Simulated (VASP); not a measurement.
A run of VASP 6.6.1 is set up as follows.

INCAR

```
  ALGO = Normal
  EDIFF = 1E-6
  ENCUT = 500
  GGA = CA
  GGA_COMPAT = False
  ISIF = 2
  ISMEAR = -1
  LASPH = True
  LCHARG = False
  LREAL = False
  LWAVE = False
  NBANDS = 17
  NELM = 120
  PREC = Accurate
  SIGMA = 0.05
```

Contents of KPOINTS:

```
k-points
0
Gamma
  11 11 11
```

Contents of POSCAR:

```
Hf
1.0
    0.0000000000      2.5020912573      2.5020912573
    2.5020912573      0.0000000000      2.5020912573
    2.5020912573      2.5020912573      0.0000000000
Hf
2
Direct
   -0.1250000000     -0.1250000000     -0.1250000000
    0.1250000000      0.1250000000      0.1250000000
```

Potentials or basis: VASP PAW LDA potentials, release 64 (Hf_pv).

Launch:

```console
$ cat potpaw_LDA.64/Hf_pv/POTCAR > POTCAR
$ mpirun -np 1 vasp_std > vasp.out
```

(1) Estimate the band gap on the k mesh.

(2) Estimate the pressure.

Answers

(1) zero (bands 10 and 11 overlap by 1.48 eV).

(2) 102.3 GPa.

Caveat: the cell stands under pressure; spin-orbit coupling is left out, which moves the levels of the heavy elements.

Run time: the LDA single point behind this (2 atoms in its input) took 22 s of wall time on one MPI rank of Intel Xeon 8481C. The host was shared with other jobs.
